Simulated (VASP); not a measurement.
A run of VASP 6.6.1 is set up as follows.

The input INCAR:

```
SYSTEM = Ti8AlN6
PREC = Accurate
ENCUT = 520
EDIFF = 1E-6
ISMEAR = 1
SIGMA = 0.1
LREAL = .False.
LASPH = .True.
NELM = 120
ALGO = Normal
ISIF = 2
LWAVE = .False.
LCHARG = .False.
GGA = CA
NBANDS = 78
GGA_COMPAT = .False.
```

The input KPOINTS:

```
Automatic mesh
0
Gamma
  4 4 4
  0 0 0
```

POSCAR

```
Ti8AlN6
1.0
    0.0000000000      4.2465873400      4.2465873400
    4.2465873400      0.0000000000      4.2465873400
    4.2465873400      4.2465873400      0.0000000000
Ti Al N
8 1 6
Direct
   -0.0171955500     -0.0159227400      0.0226267500
   -0.0054857900     -0.0042187500      0.5109124400
   -0.0244359100      0.5257193000      0.0137706700
   -0.0244384800      0.5257106500      0.4970793000
    0.5244521900     -0.0231676200      0.0137695400
    0.5244453100     -0.0231689400      0.4970770800
    0.5054946800      0.5067650200     -0.0000728300
    0.5171999300      0.5184748000      0.4882133300
    0.2500064000      0.2512715200      0.7554311700
    0.2500045000      0.7512743900      0.2554232800
    0.2500041600      0.7512736500      0.7554223600
    0.7500059300      0.2512739100      0.2554209600
    0.7500026400      0.2512734600      0.7554248700
    0.7500052700      0.7512724900      0.2554246400
    0.7500051200      0.7512730100      0.7554230800
```

Potentials or basis: VASP PAW LDA potentials, release 64 (Ti_sv, Al, N).

Run with:

```console
$ cat potpaw_LDA.64/Ti_sv/POTCAR potpaw_LDA.64/Al/POTCAR potpaw_LDA.64/N/POTCAR > POTCAR
$ mpirun -np 1 vasp_std > vasp.out
```

Problem. What does it give for the band gap on the k mesh?

Solution. Zero (an odd number of electrons rules out a gap without spin polarisation).

Problem. Predict the pressure.

Solution. 9.7 GPa.

Problem. What does it give for the largest force?

Solution. 0.353 eV/Å.

Stress tensor (GPa, compression positive):
```
10.53 -2.38  0.00
-2.38 10.53  0.00
 0.00  0.00  8.19
```

Run time: the LDA single point behind this (15 atoms in its input) took 14 min of wall time on one MPI rank of virtual AMD Turin. The host was shared with other jobs.
